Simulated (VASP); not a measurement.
# Hf (P6_3/mmc) in VASP: notebook

Runs on Hf. Level: PBEsol. Tasks: relaxation of cell and atoms.

All numbers are computed with VASP 6.6.1; they aren't measurements. Logs are shortened: lines on timing, memory, paths and dates and some standing lists are left out, and cuts for length are marked.

## (1) The cell of the first run

It takes space group P6_3/mmc (No. 194, hexagonal). The conventional cell has a = 2.755 Å, b = 2.755 Å, c = 4.567 Å, α = 90.00°, β = 90.00°, γ = 120.00°. Hf (site symmetry -6m2) has 12 Hf at 2.75 to 2.78 Å within 3.6 Å.

## (2) Relaxation of cell and atoms, PBEsol, target pressure 100 GPa, at which the enthalpy is minimised

Contents of INCAR:

```
SYSTEM = Hf
PREC = Accurate
ENCUT = 500
EDIFF = 1E-7
ISMEAR = 0
SIGMA = 0.1
LREAL = .FALSE.
LASPH = .TRUE.
NELM = 120
ALGO = Normal
ISIF = 3
LWAVE = .FALSE.
LCHARG = .FALSE.
GGA = PS
IBRION = 2
NSW = 70
EDIFFG = -0.004
PSTRESS = 1000.0
GGA_COMPAT = .FALSE.
NELMIN = 4
```

Contents of KPOINTS:

```
Automatic mesh
0
G
  24 24 14
  0 0 0
```

Contents of POSCAR:

```
Hf
1.0
    2.7545399761      0.0000000000      0.0000000000
   -1.3772699880      2.3855015950      0.0000000000
    0.0000000000      0.0000000000      4.5665341955
Hf
2
Direct
    0.3333333333      0.6666666667      0.2500000000
    0.6666666667      0.3333333333      0.7500000000
```

Potentials or basis: VASP PAW PBE potentials, release 64 (Hf_pv).

On the command line:

```
$ cat potpaw_PBE.64/Hf_pv/POTCAR > POTCAR
$ mpirun -np 1 vasp_std > vasp.out
```

OUTCAR:

```text
SYSTEM = Hf
   PREC = Accurate
   ENCUT = 500
   EDIFF = 1E-7
   ISMEAR = 0
   LREAL = .FALSE.
   LASPH = .TRUE.
   NELM = 120
   ISIF = 3
   GGA = PS
   IBRION = 2
   NSW = 70
   EDIFFG = -0.004
   PSTRESS = 1000.0
   NELMIN = 4

 ion  position               nearest neighbor table
   1  0.333  0.667  0.250-   2 2.78   2 2.78   2 2.78   2 2.78   2 2.78   2 2.78
   2  0.667  0.333  0.750-   1 2.78   1 2.78   1 2.78   1 2.78   1 2.78   1 2.78

  LATTYP: Found a hexagonal cell.
 ALAT       =     2.7545399761
 C/A-ratio  =     1.6578209919

  Lattice vectors:

 A1 = (   2.7545399761,   0.0000000000,   0.0000000000)
 A2 = (  -1.3772699880,   2.3855015950,   0.0000000000)
 A3 = (   0.0000000000,   0.0000000000,   4.5665341955)

Analysis of symmetry for initial positions (statically):
=====================================================================
 Subroutine PRICEL returns:
 Original cell was already a primitive cell.

 Routine SETGRP: Setting up the symmetry group for a
 hexagonal supercell.

 Subroutine GETGRP returns: Found 24 space group operations
 (whereof 12 operations were pure point group operations)
 out of a pool of 24 trial point group operations.

The static configuration has the point symmetry D_3d.
 The point group associated with its full space group is D_6h.

Analysis of symmetry for dynamics (positions and initial velocities):
=====================================================================
 Subroutine PRICEL returns:
 Original cell was already a primitive cell.

 Routine SETGRP: Setting up the symmetry group for a
 hexagonal supercell.

 Subroutine GETGRP returns: Found 24 space group operations
 (whereof 12 operations were pure point group operations)
 out of a pool of 24 trial point group operations.

The dynamic configuration has the point symmetry D_3d.
 The point group associated with its full space group is D_6h.

 Subroutine INISYM returns: Found 24 space group operations
 (whereof 12 operations are pure point group operations),
 and found     1 'primitive' translations

----------------------------------------------------------------------------------------

                                     Primitive cell

  volume of cell :      30.0065

  direct lattice vectors                    reciprocal lattice vectors
     2.754539976  0.000000000  0.000000000     0.363037026  0.209599524  0.000000000
    -1.377269988  2.385501595  0.000000000     0.000000000  0.419199049  0.000000000
     0.000000000  0.000000000  4.566534196     0.000000000  0.000000000  0.218984455

  length of vectors
     2.754539976  2.754539976  4.566534196     0.419199049  0.419199049  0.218984455

  position of ions in fractional coordinates (direct lattice)
     0.333333333  0.666666667  0.250000000
     0.666666667  0.333333333  0.750000000

  ion indices of the primitive-cell ions
   primitive index   ion index
                 1           1
                 2           2

----------------------------------------------------------------------------------------

 KPOINTS: Automatic mesh

Automatic generation of k-mesh.
 Grid dimensions read from file:
 generate k-points for:   24   24   14

 Generating k-lattice:

  Cartesian coordinates                     Fractional coordinates (reciprocal lattice)
     0.015126543  0.008733314  0.000000000     0.041666667  0.000000000  0.000000000
     0.000000000  0.017466627  0.000000000     0.000000000  0.041666667  0.000000000
     0.000000000  0.000000000  0.015641747     0.000000000  0.000000000  0.071428571

  Length of vectors
     0.017466627  0.017466627  0.015641747

  Shift w.r.t. Gamma in fractional coordinates (k-lattice)
     0.000000000  0.000000000  0.000000000

 Subroutine IBZKPT returns following result:
 ===========================================

 Found    488 irreducible k-points:

 Following reciprocal coordinates:
            Coordinates               Weight
  0.000000  0.000000  0.000000      1.000000
  0.041667  0.000000  0.000000      6.000000
  0.083333  0.000000  0.000000      6.000000
  0.125000  0.000000  0.000000      6.000000
  0.166667  0.000000  0.000000      6.000000
  0.208333  0.000000  0.000000      6.000000
[... 16 lines left out ...]
  0.416667  0.041667  0.000000     12.000000
  0.458333  0.041667  0.000000     12.000000
 [... further k-points ...]
   k-points           NKPTS =    488   k-points in BZ     NKDIM =    488   number of bands    NBANDS=     14
   number of dos      NEDOS =    301   number of ions     NIONS =      2
   total plane-waves  NPLWV =  14400
   dimension x,y,z NGX =    20 NGY =   20 NGZ =   36
   dimension x,y,z NGXF=    40 NGYF=   40 NGZF=   72
   ions per type =               2
   NGX,Y,Z   is equivalent  to a cutoff of  12.07, 12.07, 13.11 a.u.
   NGXF,Y,Z  is equivalent  to a cutoff of  24.14, 24.14, 26.21 a.u.
 SYSTEM =  Hf
   PREC   = accura    normal or accurate (medium, high low for compatibility)
   ISTART =      0    job   : 0-new  1-cont  2-samecut
   ICHARG =      2    charge: 1-file 2-atom 10-const
   ISPIN  =      1    spin polarized calculation?
   LNONCOLLINEAR =      F non collinear calculations
   LSORBIT =      F    spin-orbit coupling
   LASPH  =      T    aspherical Exc in radial PAW
   ENCUT  =  500.0 eV  36.75 Ry    6.06 a.u.   5.02  5.02  8.33*2*pi/ulx,y,z
   NELM   =    120;   NELMIN=  4; NELMDL= -5     # of ELM steps
   EDIFF  = 0.1E-06   stopping-criterion for ELM
   LREAL  =      F    real-space projection
   EDIFFG = -.4E-02   stopping-criterion for IOM
   NSW    =     70    number of steps for IOM
   IBRION =      2    ionic relax: 0-MD 1-quasi-New 2-CG
   NFREE  =      1    steps in history (QN), initial steepest desc. (CG)
   ISIF   =      3    stress and relaxation
   ISYM   =      2    0-nonsym 1-usesym 2-fastsym
   POTIM  = 0.5000    time-step for ionic-motion
   TEBEG  =    0.0;   TEEND  =   0.0 temperature during run
   PSTRESS= 1000.0 pullay stress
   NELECT =      20.0000    total number of electrons
   NUPDOWN=      -1.0000    fix difference up-down
   EMIN   =  10.00;   EMAX   =-10.00  energy-range for DOS
   EFERMI =   0.00;   METHOD = LEGACY
   ISMEAR =     0;   SIGMA  =   0.10  broadening in eV -4-tet -1-fermi 0-gaus
   EFERMI_NEDOS =   21; number of points for ismear=-14 and -15
   IALGO  =     38    algorithm
   IMIX   =      4    mixing-type and parameters
     AMIX     =   0.40;   BMIX     =  1.00
     AMIX_MAG =   1.60;   BMIX_MAG =  1.00
  volume/ion in A,a.u.               =      15.00       101.25
  Fermi-wavevector in a.u.,A,eV,Ry     =   1.430034  2.702372 27.823872  2.044997
  Thomas-Fermi vector in A             =   2.549923
   LORBIT       =      0    0 simple, 1 ext, 2 COOP (PROOUT), +10 PAW based schemes
   GGA     = PS    functional components
   LHFCALC =     F    Hartree Fock is set to
   AEXX    =    0.0000 exact exchange contribution
   IVDW    =     0    specifies the selected vdW correction
   LEPSILON=     F    determine dielectric tensor
   LRPA    =     F    only Hartree local field effects (RPA)
 conjugate gradient relaxation of ions
 non-spin polarized calculation
 Gauss-broadening in eV      SIGMA  =   0.10
  energy-cutoff  :      500.00
  volume of cell :       30.01
 maximum number of plane-waves:       780
 NGX is ok and might be reduce to    20

--------------------------------------- Ionic step        1  -------------------------------------------

 number of electron      20.0000003 magnetization

 Free energy of the ion-electron system (eV)
  ---------------------------------------------------
  ext. energy  EPLUGINS =         0.00000000
  ---------------------------------------------------
  free energy    TOTEN  =       -18.65668815 eV

  energy without entropy =      -18.64892743  energy(sigma->0) =      -18.65280779

------------------------ aborting loop because EDIFF is reached ----------------------------------------

  FORCE on cell =-STRESS in cart. coord.  units (eV):
  Direction    XX          YY          ZZ          XY          YZ          ZX
  --------------------------------------------------------------------------------------
  -------------------------------------------------------------------------------------
  Total       13.9265281     13.9265281     13.8688810      0.0000000      0.0000000      0.0000000
  in kB      743.5975260    743.5975260    740.5195011      0.0000000      0.0000000      0.0000000
  external PRESSURE =    -257.4284823 kB  Pullay stress =    1000.0000000 kB
[... 23 lines left out ...]
  enthalpy is  TOTEN    =         0.0718949652 eV   P V=       18.7285831111

--------------------------------------- Ionic step        2  -------------------------------------------

 number of electron      19.9999998 magnetization

 E-fermi :  11.5748     XC(G=0): -15.4543

 val. band max:       11.5719366684   @ k =   0.3750   0.2083   0.2857
 cond. band min:      11.5779922184   @ k =   0.3750   0.2083   0.0714
 fundamental gap:      0.0060555499
 Fermi energy:        11.5747551582

 k-point     1 :       0.0000    0.0000    0.0000
  band No.  band energies     occupation
      1     -22.6058      2.00000
      2     -16.3196      2.00000
      3     -16.3196      2.00000
      4     -15.6310      2.00000
      5     -15.5017      2.00000
      6     -15.5017      2.00000
      7       3.6204      2.00000
      8       4.9719      2.00000
      9      11.8846      0.00001
     10      12.3256      0.00000
     11      12.3256      0.00000
     12      14.1846      0.00000
     13      14.1846      0.00000
     14      18.8137      0.00000
[... 375 lines left out ...]
 k-point    24 :       0.4583    0.0417    0.0000
  band No.  band energies     occupation
      1     -22.1229      2.00000
      2     -20.9715      2.00000
      3     -19.6034      2.00000
      4     -18.0635      2.00000
      5     -17.4216      2.00000
      6     -16.5006      2.00000
      7       4.2442      2.00000
      8       5.6457      2.00000
      9       6.8102      2.00000
     10      11.7766      0.00432
     11      13.8408      0.00000
     12      15.1486      0.00000
     13      15.6314      0.00000
     14      24.8385      0.00000

 [... further k-points ...]

------------------------ aborting loop because EDIFF is reached ----------------------------------------

  FORCE on cell =-STRESS in cart. coord.  units (eV):
  Direction    XX          YY          ZZ          XY          YZ          ZX
  --------------------------------------------------------------------------------------
  -------------------------------------------------------------------------------------
  Total       36.8469219     36.8469219     40.4426062      0.0000000      0.0000000      0.0000000
  in kB     2850.8566094   2850.8566092   3129.0557043      0.0000001      0.0000000      0.0000000
  external PRESSURE =    1943.5896410 kB  Pullay stress =    1000.0000000 kB
[... 175 lines left out ...]
  enthalpy is  TOTEN    =        -0.1029659919 eV   P V=       17.4301058724

--------------------------------------- Ionic step        7  -------------------------------------------

 number of electron      19.9999997 magnetization

 Free energy of the ion-electron system (eV)
  ---------------------------------------------------
  ext. energy  EPLUGINS =         0.00000000
  ---------------------------------------------------
  free energy    TOTEN  =       -17.52785067 eV

  energy without entropy =      -17.52048873  energy(sigma->0) =      -17.52416970

 E-fermi :   8.5018     XC(G=0): -13.7481

 val. band max:        8.4923406697   @ k =   0.1250   0.0000   0.2857
 cond. band min:       8.5019905085   @ k =   0.2083   0.0417   0.2143
 fundamental gap:      0.0096498389
 Fermi energy:         8.5017565922

 k-point     1 :       0.0000    0.0000    0.0000
  band No.  band energies     occupation
      1     -23.1842      2.00000
      2     -20.1352      2.00000
      3     -20.1352      2.00000
      4     -19.9388      2.00000
      5     -19.7730      2.00000
      6     -19.7730      2.00000
      7       0.0390      2.00000
      8       3.1462      2.00000
      9       9.1026      0.00000
     10       9.7658      0.00000
     11       9.7658      0.00000
     12      10.9899      0.00000
     13      10.9899      0.00000
     14      11.6360      0.00000
[... 375 lines left out ...]
 k-point    24 :       0.4583    0.0417    0.0000
  band No.  band energies     occupation
      1     -23.0216      2.00000
      2     -22.5020      2.00000
      3     -21.6825      2.00000
      4     -20.9676      2.00000
      5     -20.6524      2.00000
      6     -20.2920      2.00000
      7       3.5432      2.00000
      8       4.2252      2.00000
      9       4.3511      2.00000
     10       9.4706      0.00000
     11       9.6445      0.00000
     12       9.8018      0.00000
     13      10.9651      0.00000
     14      18.7046      0.00000

 [... further k-points ...]

------------------------ aborting loop because EDIFF is reached ----------------------------------------

  FORCE on cell =-STRESS in cart. coord.  units (eV):
  Direction    XX          YY          ZZ          XY          YZ          ZX
  --------------------------------------------------------------------------------------
  -------------------------------------------------------------------------------------
  Total       17.4178753     17.4178753     17.4253305      0.0000000      0.0000000     -0.0000000
  in kB      999.6054683    999.6054682   1000.0333152      0.0000000      0.0000000     -0.0000000
  external PRESSURE =      -0.2519161 kB  Pullay stress =    1000.0000000 kB
[... 17 lines left out ...]
  FREE ENERGIE OF THE ION-ELECTRON SYSTEM (eV)
  ---------------------------------------------------
  free  energy   TOTEN  =       -17.5278506654 eV

  energy  without entropy=      -17.5204887319  energy(sigma->0) =      -17.52416970

  enthalpy is  TOTEN    =        -0.1031007129 eV   P V=       17.4247499525

 reached required accuracy - stopping structural energy minimisation
```

It took 12 min on 1 thread of Oxide Virtual Turin-like, shared host; peak memory 0.26 GiB.

What came out:

```
Free energy                                                : -17.5279 eV
Relaxed volume                                             : 13.96 Å³/atom
Relaxed cell                                               : a = 2.676 Å, b = 2.676 Å, c = 4.502 Å, α = 90.00°, β = 90.00°, γ = 120.00°
Space group after relaxing (to 0.1 Å)                      : P6_3/mmc (No. 194)
Energy change on relaxing (the run minimises the enthalpy) : +564.4 meV/atom
Ionic steps                                                : 7
Pressure after relaxing                                    : 100.0 GPa
Band gap on the k mesh                                     : zero (bands 10 and 11 overlap by 2.07 eV)
```

Step by step:
| step | energy change (eV) | largest force (eV/Å) | pressure (GPa) | volume (Å³) |
| --- | --- | --- | --- | --- |
| 1 | 0.0000 | 0.0000 | 74.26 | 30.01 |
| 2 | 9.1718 | 0.0000 | 294.36 | 20.71 |
| 3 | 0.9542 | 0.0000 | 96.49 | 28.21 |
| 4 | 1.0752 | 0.0000 | 99.27 | 28.01 |
| 5 | 1.1068 | 0.0000 | 99.99 | 27.96 |
| 6 | 1.1236 | 0.0000 | 99.97 | 27.93 |
| 7 | 1.1288 | 0.0000 | 99.97 | 27.92 |

Final structure:
```
CELL_PARAMETERS angstrom
2.67585 0.00000 0.00000
-1.33793 2.31736 0.00000
0.00000 0.00000 4.50218
ATOMIC_POSITIONS crystal
Hf 0.33333 0.66667 0.25000
Hf 0.66667 0.33333 0.75000
```

Caveat: the cell is relaxed towards a set pressure, so the run minimises the enthalpy, not the energy; the PAW data sets were made with another functional, which shifts forces and pressure a little; spin-orbit coupling is left out, which moves the levels of the heavy elements.

## (3) Relaxation of cell and atoms, PBEsol, target pressure 50 GPa, at which the enthalpy is minimised

This run uses another cell than the first one, of 22.38 Å³/atom.

Contents of INCAR:

```
PREC = Accurate ; ENCUT = 500
EDIFF = 1E-7 ; ISMEAR = 0
SIGMA = 0.1 ; LREAL = False
LASPH = True ; NELM = 120
ALGO = Normal ; ISIF = 3
LWAVE = False ; LCHARG = False
GGA = PS ; IBRION = 2
NSW = 100 ; EDIFFG = -0.002
PSTRESS = 500.0 ; GGA_COMPAT = False
NELMIN = 4
```

Contents of KPOINTS:

```
Automatic mesh
0
Gamma
  21 21 12
```

Contents of POSCAR:

```
Hf
1.0
    3.1967000000      0.0000000000      0.0000000000
   -1.5983500000      2.7684234083      0.0000000000
    0.0000000000      0.0000000000      5.0578000000
Hf
2
Direct
    0.3333333333      0.6666666667      0.2500000000
    0.6666666667      0.3333333333      0.7500000000
```

Potentials or basis: VASP PAW PBE potentials, release 64 (Hf_pv).

On the command line:

```
$ cat potpaw_PBE.64/Hf_pv/POTCAR > POTCAR
$ mpirun -np 1 vasp_std > vasp.out
```

Run time: 25 min. Hardware: 1 thread of Oxide Virtual Turin-like, shared host; peak memory 0.29 GiB.

It converged, with:

```
Free energy                                                : -19.6737 eV
Relaxed volume                                             : 16.32 Å³/atom
Relaxed cell                                               : a = 2.853 Å, b = 2.853 Å, c = 4.633 Å, α = 90.00°, β = 90.00°, γ = 120.00°
Space group after relaxing (to 0.1 Å)                      : P6_3/mmc (No. 194)
Energy change on relaxing (the run minimises the enthalpy) : +657.1 meV/atom
Ionic steps                                                : 10
Pressure after relaxing                                    : 50.0 GPa
Band gap on the k mesh                                     : zero (bands 10 and 11 overlap by 1.92 eV)
```

Step by step:
```tsv
step	energy change (eV)	largest force (eV/Å)	pressure (GPa)	volume (Å³)
1	0.0000	0.0000	-4.15	44.76
2	57.9003	0.0000	1974.27	11.47
3	0.0597	0.0000	9.32	40.08
4	0.3153	0.0000	20.95	37.33
5	1.3826	0.0000	52.17	32.46
6	1.2921	0.0000	49.82	32.75
7	1.2953	0.0000	49.64	32.71
8	1.2986	0.0000	49.60	32.70
9	1.3530	0.0000	51.00	32.52
10	1.3142	0.0000	50.00	32.65
```

Final structure:
```
Hf
1.0
     2.85260    0.00000    0.00000
    -1.42630    2.47042    0.00000
     0.00000    0.00000    4.63253
Hf
2
Cartesian
  0.0000 1.6469 1.1581
  1.4263 0.8235 3.4744
```

Levels at points of the mesh, in eV from the Fermi level:
| k point | band 6 | band 7 | band 8 | band 9 | band 10 | band 11 | band 12 | band 13 | band 14 |
| --- | --- | --- | --- | --- | --- | --- | --- | --- | --- |
| (0.00, 0.00, 0.00) | -28.98 | -8.31 | -4.86 | 1.19 | 1.19 | 1.19 | 2.33 | 2.33 | 3.55 |
| (0.00, 0.00, 0.50) | -29.13 | -5.80 | -5.80 | -0.07 | -0.07 | 1.11 | 1.11 | 1.11 | 1.11 |

Caveat: the cell is relaxed towards a set pressure, so the run minimises the enthalpy, not the energy; the volume moved by over 15 % at a fixed basis, so the end points are rough; the PAW data sets were made with another functional, which shifts forces and pressure a little; spin-orbit coupling is left out, which moves the levels of the heavy elements.
